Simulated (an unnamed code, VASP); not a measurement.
Two plane-wave programs on V

```
CELL_PARAMETERS angstrom
4.40274 0.00000 0.00000
-2.20137 3.81289 0.00000
0.00000 0.00000 2.34383
ATOMIC_POSITIONS crystal
V 0.00000 0.00000 0.00000
V 0.33333 0.66667 0.50000
V 0.66667 0.33333 0.50000
```

Alike in both runs: task relaxation of cell and atoms; functional PBEsol; k mesh 12 × 12 × 18; occupations gaussian, width 0.1 eV; no spin polarisation.

```csv
,VASP,unnamed code
version,VASP 6.6.1,unnamed code
potentials or method,"VASP PAW PBE potentials, release 64 (V_sv)","scalar-relativistic, plane waves, PAW"
plane-wave cutoff (eV),600,420
valence electrons in the cell,39,39
```

The unnamed code gave:

| Property | Result |
| --- | --- |
| gap on the k mesh at the Fermi level, each at its own relaxed structure (eV) | none |
| relaxed volume (Å³/atom) | 13.13 |
| relaxed length of the cell vector where the two differ most in proportion (Å) | 2.347 |

Q: What did VASP give for the same quantities?

A: gap on the k mesh at the Fermi level, each at its own relaxed structure (eV): none; relaxed volume (Å³/atom): 13.15; relaxed length of the cell vector where the two differ most in proportion (Å): 2.350.

VASP's potentials were made for PBE, not for PBEsol. A gap of «none» marks a metal or a gap that the smearing closes.

Run times:

|  | VASP | unnamed code |
| --- | --- | --- |
| wall time | not given | 13 s |
| run on | 1 core | 1 thread |
| processor | Intel Xeon 6975P-C (Granite Rapids) | AMD EPYC 9R45 (Zen 5) |
| launch command | `mpirun -np 1 vasp_std > vasp.out` | `dft run input.yaml --threads 1 --pin off --max-ram 2560MiB --backend cpu --events-out ev --progress --plain --runs-dir out` |

Each time is that of a single run on a host shared with other jobs, which can slow it. The unnamed code's time covers its whole relaxation, of 4 steps. The unnamed code was a development build. These times show the scale of the cost.
